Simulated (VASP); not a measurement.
# HfO2 (Fm-3m) in VASP: vibrations by perturbation theory with RPBE

Aim: the vibrations by perturbation theory of HfO2 with RPBE.

All numbers are computed with VASP 6.6.1; they aren't measurements. Logs are shortened: lines on timing, memory, paths and dates and some standing lists are left out, and cuts for length are marked.

**1. The cell of the first run**

Symmetry: Fm-3m, No. 225, cubic system. The conventional cell has a = 5.134 Å, b = 5.134 Å, c = 5.134 Å, α = 90.00°, β = 90.00°, γ = 90.00°. Hf (site symmetry m-3m) has 8 O at 2.22 Å within 2.9 Å. O (site symmetry -43m) has 4 Hf at 2.22 Å and 6 O at 2.57 Å within 2.9 Å.

**2. Vibrations by perturbation theory, RPBE**

File INCAR:

```
SYSTEM = HfO2
  PREC = Accurate
  ENCUT = 600
  EDIFF = 1E-8
  ISMEAR = 0
  SIGMA = 0.01
  LREAL = .FALSE.
  LASPH = .TRUE.
  NELM = 120
  ALGO = Normal
  ISIF = 2
  LWAVE = .FALSE.
  LCHARG = .FALSE.
  GGA = RP
  IBRION = 8
  NSW = 1
  LEPSILON = .TRUE.
  GGA_COMPAT = .FALSE.
```

File KPOINTS:

```
Automatic mesh
0
G
  8 8 8
  0 0 0
```

File POSCAR:

```
HfO2
1.0
    0.0000000000      2.5669058050      2.5669058050
    2.5669058050      0.0000000000      2.5669058050
    2.5669058050      2.5669058050      0.0000000000
Hf O
1 2
Direct
    0.0000000000      0.0000000000      0.0000000000
    0.7500000000      0.7500000000      0.7500000000
    0.2500000000      0.2500000000      0.2500000000
```

Potentials or basis: VASP PAW PBE potentials, release 64 (Hf_pv, O).

Command:

```bash
cat potpaw_PBE.64/Hf_pv/POTCAR potpaw_PBE.64/O/POTCAR > POTCAR
mpirun -np 1 vasp_std > vasp.out
```

OUTCAR:

```text
SYSTEM = HfO2
   PREC = Accurate
   ENCUT = 600
   EDIFF = 1E-8
   ISMEAR = 0
   LREAL = .FALSE.
   LASPH = .TRUE.
   NELM = 120
   ISIF = 2
   GGA = RP
   IBRION = 8
   NSW = 1
   LEPSILON = .TRUE.

 ion  position               nearest neighbor table
   1  0.000  0.000  0.000-   2 2.22   2 2.22   2 2.22   2 2.22   3 2.22   3 2.22   3 2.22   3 2.22

   2  0.750  0.750  0.750-   1 2.22   1 2.22   1 2.22   1 2.22
   3  0.250  0.250  0.250-   1 2.22   1 2.22   1 2.22   1 2.22

  LATTYP: Found a face centered cubic cell.
 ALAT       =     5.1338116100

  Lattice vectors:

 A1 = (   0.0000000000,   2.5669058050,   2.5669058050)
 A2 = (   2.5669058050,   0.0000000000,   2.5669058050)
 A3 = (   2.5669058050,   2.5669058050,   0.0000000000)

Analysis of symmetry for initial positions (statically):
=====================================================================
 Subroutine PRICEL returns:
 Original cell was already a primitive cell.

 Routine SETGRP: Setting up the symmetry group for a
 face centered cubic supercell.

 Subroutine GETGRP returns: Found 48 space group operations
 (whereof 48 operations were pure point group operations)
 out of a pool of 48 trial point group operations.

The static configuration has the point symmetry O_h .

Analysis of symmetry for dynamics (positions and initial velocities):
=====================================================================
 Subroutine PRICEL returns:
 Original cell was already a primitive cell.

 Routine SETGRP: Setting up the symmetry group for a
 face centered cubic supercell.

 Subroutine GETGRP returns: Found 48 space group operations
 (whereof 48 operations were pure point group operations)
 out of a pool of 48 trial point group operations.

The dynamic configuration has the point symmetry O_h .

 Subroutine INISYM returns: Found 48 space group operations
 (whereof 48 operations are pure point group operations),
 and found     1 'primitive' translations

----------------------------------------------------------------------------------------

                                     Primitive cell

  volume of cell :      33.8267

  direct lattice vectors                    reciprocal lattice vectors
     0.000000000  2.566905805  2.566905805    -0.194787046  0.194787046  0.194787046
     2.566905805  0.000000000  2.566905805     0.194787046 -0.194787046  0.194787046
     2.566905805  2.566905805  0.000000000     0.194787046  0.194787046 -0.194787046

  length of vectors
     3.630153003  3.630153003  3.630153003     0.337381061  0.337381061  0.337381061

  position of ions in fractional coordinates (direct lattice)
     0.000000000  0.000000000  0.000000000
     0.750000000  0.750000000  0.750000000
     0.250000000  0.250000000  0.250000000

  ion indices of the primitive-cell ions
   primitive index   ion index
                 1           1
                 2           2
                 3           3

----------------------------------------------------------------------------------------

 KPOINTS: Automatic mesh

Automatic generation of k-mesh.
[... 600 lines left out ...]

--------------------------------------- Ionic step        3  -------------------------------------------

------------------------ aborting loop because EDIFF is reached ----------------------------------------

 PIEZOELECTRIC TENSOR FIELD DIRECTION 3  (e Angst)
 -----------------------------------------------------------------------------
     0.00001  0.00000  0.00000           ( -0.00001  0.00000  0.00000)
     0.00000  0.00001  0.00000           (  0.00000 -0.00001  0.00000)
     0.00000 -0.00000 -0.00043           (  0.00000  0.00000  0.00000)

 PIEZOELECTRIC TENSOR FIELD DIRECTION 3  (C/m^2)
 -----------------------------------------------------------------------------
     0.00001  0.00000  0.00000
     0.00000  0.00001  0.00000
     0.00000 -0.00000 -0.00020

--------------------------------------- Ionic step        4  -------------------------------------------

------------------------ aborting loop because EDIFF is reached ----------------------------------------

[... ionic steps 5 to 6 ...]

--------------------------------------- Ionic step        7  -------------------------------------------

 Free energy of the ion-electron system (eV)
  ---------------------------------------------------
  ---------------------------------------------------
  free energy    TOTEN  =        -0.36818565 eV

  energy without entropy =       -0.36818565

------------------------ aborting loop because EDIFF is reached ----------------------------------------

 INTERNAL STRAIN TENSOR  FOR ION    2  DIRECTION 1   (eV/Angst):
 -----------------------------------------------------------------------------
    -0.00030  0.00000  0.00000
     0.00000  0.00026  5.25693
     0.00000  5.25693  0.00026

 MACROSCOPIC STATIC DIELECTRIC TENSOR (including local field effects in DFT)
 ------------------------------------------------------
           5.239167     0.000000    -0.000000
          -0.000000     5.239167    -0.000000
           0.000000     0.000000     5.239167
 ------------------------------------------------------

 PIEZOELECTRIC TENSOR (including local field effects)  for field in x, y, z        (e  Angst)
          XX          YY          ZZ          XY          YZ          ZX
  --------------------------------------------------------------------------------
  x     0.00000     0.00000     0.00000     0.00000     0.00000     0.00000
  y     0.00000     0.00000     0.00000     0.00000     0.00000     0.00000
  z     0.00000     0.00000     0.00000     0.00000     0.00000     0.00000

 PIEZOELECTRIC TENSOR (including local field effects)  for field in x, y, z        (C/m^2)
          XX          YY          ZZ          XY          YZ          ZX
  --------------------------------------------------------------------------------
  x     0.00000     0.00000     0.00000     0.00000     0.00000     0.00000
  y     0.00000     0.00000     0.00000     0.00000     0.00000     0.00000
  z     0.00000     0.00000     0.00000     0.00000     0.00000     0.00000

 BORN EFFECTIVE CHARGES (including local field effects) (in |e|, cummulative output)
 ---------------------------------------------------------------------------------
 ion    1
    1     5.50816     0.00000     0.00000
    2     0.00000     5.50816     0.00000
    3     0.00000     0.00000     5.50816
 ion    2
    1    -2.75408     0.00000     0.00000
    2     0.00000    -2.75408     0.00000
    3     0.00000     0.00000    -2.75408
 ion    3
    1    -2.75408     0.00000     0.00000
    2     0.00000    -2.75408     0.00000
    3     0.00000     0.00000    -2.75408

 INTERNAL STRAIN TENSOR FOR ION    3 for displacements in x,y,z  (eV/Angst):
          X           Y           Z          XY          YZ          ZX
  --------------------------------------------------------------------------------
  x     0.00000    -0.00000    -0.00000     0.00000    -5.25693     0.00000
  y     0.00000    -0.00000     0.00000     0.00000     0.00000    -5.25693
  z     0.00000     0.00000    -0.00000    -5.25693     0.00000     0.00000

 SECOND DERIVATIVES (NOT SYMMETRIZED)
 ------------------------------------
               1X          1Y          1Z          2X          2Y          2Z          3X          3Y          3Z
  1X    -3.639453    0.000000    0.000000    1.819726    0.000000    0.000000    1.819726    0.000000    0.000000
  1Y     0.000000   -3.639453    0.000000    0.000000    1.819726    0.000000    0.000000    1.819726    0.000000
  1Z     0.000000    0.000000   -3.639453    0.000000    0.000000    1.819726    0.000000    0.000000    1.819726
  2X     1.807517    0.000000    0.000000   -9.671539    0.000000    0.000000    7.864022    0.000000    0.000000
  2Y     0.000000    1.807517    0.000000    0.000000   -9.671539    0.000000    0.000000    7.864022    0.000000
  2Z     0.000000    0.000000    1.807517    0.000000    0.000000   -9.671539    0.000000    0.000000    7.864022
  3X     1.807517    0.000000    0.000000    7.864022    0.000000    0.000000   -9.671539    0.000000    0.000000
  3Y     0.000000    1.807517    0.000000    0.000000    7.864022    0.000000    0.000000   -9.671539    0.000000
  3Z     0.000000    0.000000    1.807517    0.000000    0.000000    7.864022    0.000000    0.000000   -9.671539

 Eigenvectors and eigenvalues of the dynamical matrix
 ----------------------------------------------------

   1 f  =   16.366303 THz   102.832512 2PiTHz  545.921090 cm-1    67.685558 meV
             X         Y         Z           dx          dy          dz
      0.000000  0.000000  0.000000    -0.000000    0.000000   -0.000000
      3.850359  3.850359  3.850359     0.051292    0.705244   -0.000000
      1.283453  1.283453  1.283453    -0.051292   -0.705244    0.000000
[... 43 lines left out ...]
   9 f/i=    0.006916 THz     0.043455 2PiTHz    0.230696 cm-1     0.028603 meV
             X         Y         Z           dx          dy          dz
      0.000000  0.000000  0.000000     0.245421    0.887057   -0.000852
      3.850359  3.850359  3.850359     0.073727    0.266482   -0.000256
      1.283453  1.283453  1.283453     0.073727    0.266482   -0.000256

--------------------------------------------------------------------------------------------------------

 MACROSCOPIC STATIC DIELECTRIC TENSOR IONIC CONTRIBUTION
 ------------------------------------------------------
          44.694486     0.000000    -0.000000
           0.000000    44.694486    -0.000000
          -0.000000    -0.000000    44.694486
 ------------------------------------------------------

 ELASTIC MODULI CONTR FROM IONIC RELAXATION (kBar)
 Direction    XX          YY          ZZ          XY          YZ          ZX
 --------------------------------------------------------------------------------
 XX          -0.0000      0.0000     -0.0000      0.0000      0.0000      0.0000
 YY           0.0000     -0.0000      0.0000      0.0000     -0.0000     -0.0000
 ZZ          -0.0000      0.0000     -0.0000     -0.0000     -0.0000      0.0000
 XY           0.0000      0.0000     -0.0000   -149.2880     -0.0000      0.0000
 YZ           0.0000     -0.0000     -0.0000     -0.0000   -149.2880      0.0000
 ZX           0.0000     -0.0000      0.0000      0.0000      0.0000   -149.2880
 --------------------------------------------------------------------------------

 PIEZOELECTRIC TENSOR IONIC CONTR  for field in x, y, z        (C/m^2)
          XX          YY          ZZ          XY          YZ          ZX
  --------------------------------------------------------------------------------
  x     0.00000    -0.00000     0.00000    -0.00000     0.00000    -0.00000
  y     0.00000    -0.00000    -0.00000    -0.00000    -0.00000     0.00000
  z     0.00000    -0.00000    -0.00000     0.00000    -0.00000    -0.00000
```

Run time: 8.3 min. Hardware: 1 thread of Intel Xeon 8481C, shared host; peak memory 0.35 GiB.

What came out:

```
Electronic dielectric tensor (diagonal)                 : 5.24
Born charges (mean of the diagonal)                     : Hf +5.51; O -2.75 e
Highest phonon frequency at Γ, LO-TO splitting left out : 546 cm⁻¹
```

Phonon frequencies in cm⁻¹ (negative: imaginary):
| q point | frequencies |
| --- | --- |
| (0.000, 0.000, 0.000) | 0 0 0 190 190 190 546 546 546 |

Electronic dielectric tensor:
```
5.24 0.00 0.00
0.00 5.24 0.00
0.00 0.00 5.24
```

Born effective charge tensors (e):
atom 1, Hf
```
5.51 0.00 0.00
0.00 5.51 0.00
0.00 0.00 5.51
```
atom 2, O
```
-2.75  0.00  0.00
 0.00 -2.75  0.00
 0.00  0.00 -2.75
```
atom 3, O
```
-2.75  0.00  0.00
 0.00 -2.75  0.00
 0.00  0.00 -2.75
```

Caveat: the cell stands under pressure or tension, which shifts response properties; spin-orbit coupling is left out, which moves the levels of the heavy elements.
